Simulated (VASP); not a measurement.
Here is a VASP 6.6.1 calculation.

The input INCAR:

```
  PREC = Accurate
  ENCUT = 600
  EDIFF = 1E-6
  ISMEAR = 0
  SIGMA = 0.1
  LREAL = False
  LASPH = True
  NELM = 60
  ALGO = Normal
  ISIF = 3
  LWAVE = False
  LCHARG = False
  GGA = PE
  IBRION = 2
  NSW = 80
  EDIFFG = -0.025
```

The input KPOINTS:

```
Automatic mesh
0
Gamma
  4 2 4
```

The input POSCAR:

```
NaH
1.0
    1.7220184184      3.0045601848     -0.0491271845
   -5.3693782468      3.1219487686      0.0435155792
   -0.0463255593     -2.0745260533      6.0574993955
Na H
4 4
Direct
    0.3703710469      0.1029835680      0.7198009329
    0.8116111120      0.6142650996      0.7124961198
    0.6029625690      0.2186659324      0.2195057933
    0.0978325355      0.6991100944      0.2287594791
    0.0366090800      0.0104335720      0.0720477935
    0.5518092858      0.5191356325      0.0415090559
    0.8052001197      0.2597354261      0.5503255041
    0.2805092511      0.7613056751      0.5693653214
```

Potentials or basis: VASP PAW PBE potentials, release 64 (Na_pv, H).

The run is started by

```sh
$ cat potpaw_PBE.64/Na_pv/POTCAR potpaw_PBE.64/H/POTCAR > POTCAR
$ mpirun -np 1 vasp_std > vasp.out
```

Task: What does it give for the relaxed volume?

Result: 17.51 Å³/atom.

Task: Predict the band gap on the k mesh.

Result: 3.98 eV (least direct gap 4.18 eV).

Task: Predict the space group after relaxing (to 0.1 Å).

Result: P6_3mc (No. 186).

Task: Predict the relaxed cell.

Result: a = 3.750 Å, b = 6.579 Å, c = 5.678 Å, α = 90.22°, β = 90.29°, γ = 90.67°.

Final structure:
```
Na H
1.0
     1.90812    3.18553    0.52553
    -5.70253    3.23597    0.53718
     0.00643   -0.96146    5.59632
Na H
4 4
Cartesian
  0.0018 0.1550 3.9857
  -1.8991 3.3563 4.5145
  0.0128 2.8036 1.5493
  -3.7979 2.8251 1.5482
  0.0129 0.7485 0.6421
  -1.8886 3.9482 1.1752
  0.0073 2.3973 3.7949
  -3.8084 2.4114 3.7965
```

Caveat: the k points lie up to 0.48 Å⁻¹ apart in the final cell. A k mesh can miss the band edges.

The PBE cell relaxation behind this (8 atoms in its input) took 14 min of wall time on one MPI rank of Intel Xeon 6975P-C (Granite Rapids). The host was shared, so the time is rough.
